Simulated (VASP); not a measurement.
# Ta4O (P4/mmm) in VASP: a series of runs

Ta4O is run at these levels: PBEsol; tasks: single point.

Program: VASP 6.6.1. These are calculated values, not measurements. Logs are shortened: lines on timing, memory, paths and dates and some standing lists are left out, and cuts for length are marked.

### 1 The cell of the first run

The structure is tetragonal, space group P4/mmm (No. 123). The conventional cell has a = 3.211 Å, b = 3.211 Å, c = 6.608 Å, α = 90.00°, β = 90.00°, γ = 90.00°. Ta (site symmetry 4/mmm) has 4 O at 2.27 Å and 8 Ta at 2.94 Å within 3.0 Å. Within 2.5 Å of Ta (site symmetry 4mm) lie 1 O at 1.87 Å. Ta (site symmetry 4/mmm) has 14 Ta at 2.69 to 3.30 Å within 3.5 Å. O (site symmetry 4/mmm) has 6 Ta at 1.87 to 2.27 Å within 2.5 Å.

### 2 Single point, PBEsol (strain -0.1000 x Voigt [0, 0, 1, 0, 0, 0])

The input, INCAR:

```
PREC = Accurate
ENCUT = 520
EDIFF = 1E-6
ISMEAR = 0
SIGMA = 0.15
LREAL = F
LASPH = T
NELM = 100
ALGO = Normal
ISIF = 2
LWAVE = F
LCHARG = T
GGA = PS
LELF = T
LVHAR = T
NBANDS = 33
```

The input, KPOINTS:

```
regular mesh
0
Gamma
  14 14 8
```

The input, POSCAR:

```
Ta4O
1.0
    3.2109380109      0.0000000000      0.0000000000
    0.0000000000      3.2109380109      0.0000000000
    0.0000000000      0.0000000000      6.6077850390
Ta O
4 1
Direct
    0.0000000000      0.0000000000      0.5000000000
    0.5000000000      0.5000000000      0.7827832025
    0.5000000000      0.5000000000      0.2172167975
    0.0000000000      0.0000000000      0.0000000000
    0.5000000000      0.5000000000      0.5000000000
```

Potentials or basis: VASP PAW PBE potentials, release 64 (Ta_pv, O).

Command:

```sh
$ cat potpaw_PBE.64/Ta_pv/POTCAR potpaw_PBE.64/O/POTCAR > POTCAR
$ mpirun -np 1 vasp_std > vasp.out
```

OUTCAR:

```text
PREC = Accurate
   ENCUT = 520
   EDIFF = 1E-6
   ISMEAR = 0
   LREAL = F
   LASPH = T
   NELM = 100
   ISIF = 2
   GGA = PS

 ion  position               nearest neighbor table
   1  0.000  0.000  0.500-   5 2.27   5 2.27   5 2.27   5 2.27   3 2.94   3 2.94   2 2.94   3 2.94
                             2 2.94   2 2.94   3 2.94   2 2.94   4 3.30   4 3.30
   2  0.500  0.500  0.783-   5 1.87   4 2.69   4 2.69   4 2.69   4 2.69   3 2.87   1 2.94   1 2.94
                             1 2.94   1 2.94
   3  0.500  0.500  0.217-   5 1.87   4 2.69   4 2.69   4 2.69   4 2.69   2 2.87   1 2.94   1 2.94
                             1 2.94   1 2.94
   4  0.000  0.000  0.000-   2 2.69   3 2.69   2 2.69   3 2.69   2 2.69   3 2.69   2 2.69   3 2.69
                             1 3.30   1 3.30
   5  0.500  0.500  0.500-   2 1.87   3 1.87   1 2.27   1 2.27   1 2.27   1 2.27

  LATTYP: Found a simple tetragonal cell.
 ALAT       =     3.2109380109
 C/A-ratio  =     2.0578986628

  Lattice vectors:

 A1 = (   3.2109380109,   0.0000000000,   0.0000000000)
 A2 = (   0.0000000000,   3.2109380109,   0.0000000000)
 A3 = (   0.0000000000,   0.0000000000,   6.6077850390)

Analysis of symmetry for initial positions (statically):
=====================================================================
 Subroutine PRICEL returns:
 Original cell was already a primitive cell.

 Routine SETGRP: Setting up the symmetry group for a
 simple tetragonal supercell.

 Subroutine GETGRP returns: Found 16 space group operations
 (whereof 16 operations were pure point group operations)
 out of a pool of 16 trial point group operations.

The static configuration has the point symmetry D_4h.

Analysis of symmetry for dynamics (positions and initial velocities):
=====================================================================
 Subroutine PRICEL returns:
 Original cell was already a primitive cell.

 Routine SETGRP: Setting up the symmetry group for a
 simple tetragonal supercell.

 Subroutine GETGRP returns: Found 16 space group operations
 (whereof 16 operations were pure point group operations)
 out of a pool of 16 trial point group operations.

The dynamic configuration has the point symmetry D_4h.

 Subroutine INISYM returns: Found 16 space group operations
 (whereof 16 operations are pure point group operations),
 and found     1 'primitive' translations

[... 99 lines left out ...]
   NELM   =    100;   NELMIN=  2; NELMDL= -5     # of ELM steps
   EDIFF  = 0.1E-05   stopping-criterion for ELM
   LREAL  =      F    real-space projection
   EDIFFG = 0.1E-04   stopping-criterion for IOM
   NSW    =      0    number of steps for IOM
   IBRION =     -1    ionic relax: 0-MD 1-quasi-New 2-CG
   NFREE  =      0    steps in history (QN), initial steepest desc. (CG)
   ISIF   =      2    stress and relaxation
   ISYM   =      2    0-nonsym 1-usesym 2-fastsym
   POTIM  = 0.5000    time-step for ionic-motion
   TEBEG  =    0.0;   TEEND  =   0.0 temperature during run
   PSTRESS=    0.0 pullay stress
   NELECT =      50.0000    total number of electrons
   NUPDOWN=      -1.0000    fix difference up-down
   EMIN   =  10.00;   EMAX   =-10.00  energy-range for DOS
   EFERMI =   0.00;   METHOD = LEGACY
   ISMEAR =     0;   SIGMA  =   0.15  broadening in eV -4-tet -1-fermi 0-gaus
   EFERMI_NEDOS =   21; number of points for ismear=-14 and -15
   IALGO  =     38    algorithm
   IMIX   =      4    mixing-type and parameters
     AMIX     =   0.40;   BMIX     =  1.00
     AMIX_MAG =   1.60;   BMIX_MAG =  1.00
  volume/ion in A,a.u.               =      13.63        91.95
  Fermi-wavevector in a.u.,A,eV,Ry     =   1.476698  2.790554 29.669353  2.180636
  Thomas-Fermi vector in A             =   2.591193
   LORBIT       =      0    0 simple, 1 ext, 2 COOP (PROOUT), +10 PAW based schemes
   GGA     = PS    functional components
   LHFCALC =     F    Hartree Fock is set to
   AEXX    =    0.0000 exact exchange contribution
   IVDW    =     0    specifies the selected vdW correction
   LEPSILON=     F    determine dielectric tensor
   LRPA    =     F    only Hartree local field effects (RPA)
 non-spin polarized calculation
 Gauss-broadening in eV      SIGMA  =   0.15
  energy-cutoff  :      520.00
  volume of cell :       68.13
 maximum number of plane-waves:      1868
 NGX is ok and might be reduce to    24

 number of electron      49.9999986 magnetization

 Free energy of the ion-electron system (eV)
  ---------------------------------------------------
  ext. energy  EPLUGINS =         0.00000000
  ---------------------------------------------------
  free energy    TOTEN  =       -56.98811215 eV

  energy without entropy =      -56.96308451  energy(sigma->0) =      -56.97559833

 E-fermi :   7.4996     XC(G=0): -13.4864

 val. band max:        7.4885459501   @ k =   0.4286   0.2857   0.0000
 cond. band min:       7.5062750504   @ k =   0.4286   0.0000   0.2500
 fundamental gap:      0.0177291003
 Fermi energy:         7.4995512719

 k-point     1 :       0.0000    0.0000    0.0000
  band No.  band energies     occupation
      1     -27.8417      2.00000
      2     -27.8417      2.00000
      3     -27.4465      2.00000
      4     -27.3191      2.00000
      5     -26.7057      2.00000
      6     -26.4995      2.00000
[... 853 lines left out ...]
     32      11.4420      0.00000
     33      11.8932      0.00000

 [... further k-points ...]

------------------------ aborting loop because EDIFF is reached ----------------------------------------

  FORCE on cell =-STRESS in cart. coord.  units (eV):
  Direction    XX          YY          ZZ          XY          YZ          ZX
  --------------------------------------------------------------------------------------
  -------------------------------------------------------------------------------------
  Total        9.9482778      9.9482778     32.6805845      0.0000000      0.0000000      0.0000000
  in kB      233.9584504    233.9584504    768.5650810      0.0000000      0.0000000      0.0000000
  external PRESSURE =     412.1606606 kB  Pullay stress =       0.0000000 kB

 VOLUME and BASIS-vectors are now :
 -----------------------------------------------------------------------------
  energy-cutoff  :      520.00
  volume of cell :       68.13
      direct lattice vectors                 reciprocal lattice vectors
     3.210938011  0.000000000  0.000000000     0.311435474  0.000000000  0.000000000
     0.000000000  3.210938011  0.000000000     0.000000000  0.311435474  0.000000000
     0.000000000  0.000000000  6.607785039     0.000000000  0.000000000  0.151336642

 POSITION                                       TOTAL-FORCE (eV/Angst)
 -----------------------------------------------------------------------------------
      0.00000      0.00000      3.30389        -0.000000     -0.000000      0.000000
      1.60547      1.60547      5.17246        -0.000000      0.000000      2.988743
      1.60547      1.60547      1.43532         0.000000      0.000000     -2.988743
      0.00000      0.00000      0.00000        -0.000000     -0.000000      0.000000
      1.60547      1.60547      3.30389        -0.000000     -0.000000      0.000000
 -----------------------------------------------------------------------------------
    total drift:                                0.000000     -0.000000      0.000000

  FREE ENERGIE OF THE ION-ELECTRON SYSTEM (eV)
  ---------------------------------------------------
  free  energy   TOTEN  =       -56.9881121508 eV

  energy  without entropy=      -56.9630845107  energy(sigma->0) =      -56.97559833
```

It took 2.1 min on 1 thread of Intel Xeon 6975P-C (Granite Rapids), shared host; peak memory 0.41 GiB.

What came out:

```yaml
Free_energy: -56.9881 eV
Pressure: 41.2 GPa
Largest_force: 2.989 eV/Å
Band_gap_on_the_k_mesh: zero (bands 25 and 26 overlap by 1.08 eV)
```

Forces in eV/Å, atoms in the order of the input:
```
Ta   0.000  0.000  0.000
Ta   0.000  0.000  2.989
Ta   0.000  0.000 -2.989
Ta   0.000  0.000  0.000
O    0.000  0.000  0.000
```

Caveat: the cell differs from its parent crystal (strain -0.1000 x Voigt [0, 0, 1, 0, 0, 0]); the stress differs along the axes, from 23 to 77 GPa; the PAW data sets were made with another functional, which shifts forces and pressure a little; spin-orbit coupling is left out, which moves the levels of the heavy elements.

### 3 Single point, PBEsol (strain -0.0750 x Voigt [0, 0, 1, 0, 0, 0])

The input, INCAR:

```
ALGO = Normal ; EDIFF = 1E-6
ENCUT = 520 ; GGA = PS
ISIF = 2 ; ISMEAR = 0
LASPH = True ; LCHARG = True
LELF = True ; LREAL = False
LVHAR = True ; LWAVE = False
NBANDS = 33 ; NELM = 100
PREC = Accurate ; SIGMA = 0.15
```

The input, KPOINTS:

```
k-points
0
Gamma
  14 14 8
```

POSCAR, as its differences from that of step 2:

```diff
@@ -4,3 +4,3 @@
     0.0000000000      3.2109380109      0.0000000000
-    0.0000000000      0.0000000000      6.6077850390
+    0.0000000000      0.0000000000      6.7913346234
 Ta O
```

Potentials or basis: VASP PAW PBE potentials, release 64 (Ta_pv, O).

Command:

```sh
$ cat potpaw_PBE.64/Ta_pv/POTCAR potpaw_PBE.64/O/POTCAR > POTCAR
$ mpirun -np 1 vasp_std > vasp.out
```

Run time: 2.2 min. Hardware: 1 thread of Intel Xeon 6975P-C (Granite Rapids), shared host; peak memory 0.42 GiB.

The run converged. Its results:

| Quantity | Value |
| --- | --- |
| Free energy | -57.7423 eV |
| Pressure | 28.0 GPa |
| Largest force | 1.907 eV/Å |
| Band gap on the k mesh | zero (bands 25 and 26 overlap by 1.03 eV) |

Forces on the atoms (eV/Å):
```
Ta   0.000  0.000  0.000
Ta   0.000  0.000  1.907
Ta   0.000  0.000 -1.907
Ta   0.000  0.000  0.000
O    0.000  0.000  0.000
```

Stress tensor (GPa, compression positive):
```
16.35  0.00  0.00
 0.00 16.35  0.00
 0.00  0.00 51.45
```

Levels at points of the mesh, in eV from the Fermi level:
| k point | band 22 | band 23 | band 24 | band 25 | band 26 | band 27 | band 28 | band 29 |
| --- | --- | --- | --- | --- | --- | --- | --- | --- |
| (0.00, 0.00, 0.00) | -1.73 | -0.58 | -0.58 | -0.14 | -0.05 | 1.05 | 1.05 | 1.53 |
| (0.50, 0.00, 0.00) | -1.25 | -0.88 | -0.57 | 0.45 | 0.80 | 0.87 | 2.04 | 2.11 |
| (0.50, 0.50, 0.00) | -1.40 | -1.40 | -0.46 | -0.46 | 1.39 | 2.89 | 3.15 | 3.15 |
| (0.00, 0.00, 0.50) | -0.87 | -0.87 | -0.26 | 0.12 | 0.41 | 0.60 | 1.00 | 1.00 |
| (0.50, 0.00, 0.50) | -1.70 | -1.40 | -0.87 | -0.15 | 0.90 | 2.02 | 2.26 | 2.41 |
| (0.50, 0.50, 0.50) | -1.40 | -1.40 | 0.16 | 0.16 | 1.44 | 2.39 | 2.39 | 3.16 |

Caveat: the cell differs from its parent crystal (strain -0.0750 x Voigt [0, 0, 1, 0, 0, 0]); the stress differs along the axes, from 16 to 51 GPa; the PAW data sets were made with another functional, which shifts forces and pressure a little; spin-orbit coupling is left out, which moves the levels of the heavy elements.

[end of part 1 of 2]
